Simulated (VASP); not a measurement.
Here is a VASP 6.6.1 calculation.

INCAR

```
PREC = Accurate
ENCUT = 520
EDIFF = 1E-6
ISMEAR = -1
SIGMA = 0.05
LREAL = Auto
LASPH = T
NELM = 100
ALGO = Normal
ISIF = 2
LWAVE = F
LCHARG = F
GGA = PS
NBANDS = 86
```

KPOINTS

```
regular mesh
0
Gamma
  4 6 1
```

POSCAR

```
ZnS
1.0
    0.0000000000      0.0000000000      6.2076430000
    3.7822470000      0.0000000000      0.0000000000
    0.0000000000     23.9184090000      0.0000000000
Zn S
8 8
Direct
    0.9847200000      0.0009490000      0.3127240000
    0.9909050000      0.5003490000      0.4527600000
    0.9943620000      0.0006660000      0.5891230000
    0.0491110000      0.5007780000      0.7063990000
    0.5489710000      0.5002120000      0.2935070000
    0.4944040000      0.0006060000      0.4107460000
    0.4907850000      0.5007280000      0.5471170000
    0.4849040000      0.0007710000      0.6871600000
    0.3676390000      0.0005000000      0.3179790000
    0.3661360000      0.5005500000      0.4553440000
    0.3686320000      0.0006450000      0.5929390000
    0.3854040000      0.5008390000      0.7349820000
    0.8852310000      0.5010700000      0.2648960000
    0.8686490000      0.0005210000      0.4069470000
    0.8660800000      0.5006270000      0.5445260000
    0.8678220000      0.0008030000      0.6818970000
```

Potentials or basis: VASP PAW PBE potentials, release 64 (Zn, S).

Command:

```sh
$ cat potpaw_PBE.64/Zn/POTCAR potpaw_PBE.64/S/POTCAR > POTCAR
$ mpirun -np 1 vasp_std > vasp.out
```

Q: Estimate the largest force.

A: 0.021 eV/Å.

Q: What does it give for the band gap on the k mesh?

A: 2.24 eV.

Forces on the atoms (eV/Å):
```
Zn   0.003 -0.006 -0.002
Zn   0.004  0.004  0.003
Zn  -0.001  0.004  0.004
Zn   0.001 -0.012  0.000
Zn   0.007  0.010  0.000
Zn  -0.001 -0.005  0.003
Zn  -0.002 -0.003  0.006
Zn   0.002  0.005 -0.003
S   -0.005 -0.007 -0.002
S    0.002  0.002  0.002
S    0.003  0.001 -0.003
S   -0.003  0.020 -0.001
S   -0.006 -0.020 -0.001
S   -0.002 -0.002 -0.004
S    0.001 -0.002  0.002
S   -0.002  0.010 -0.005
```

Caveat: there is no dipole correction, which matters where the two faces differ; the PAW data sets were made with another functional, which shifts forces and pressure a little.

The PBEsol single point behind this (16 atoms in its input) took 27 min (wall time) on one MPI rank of Intel Xeon Platinum 8488C (Sapphire Rapids). The host was shared with other jobs.
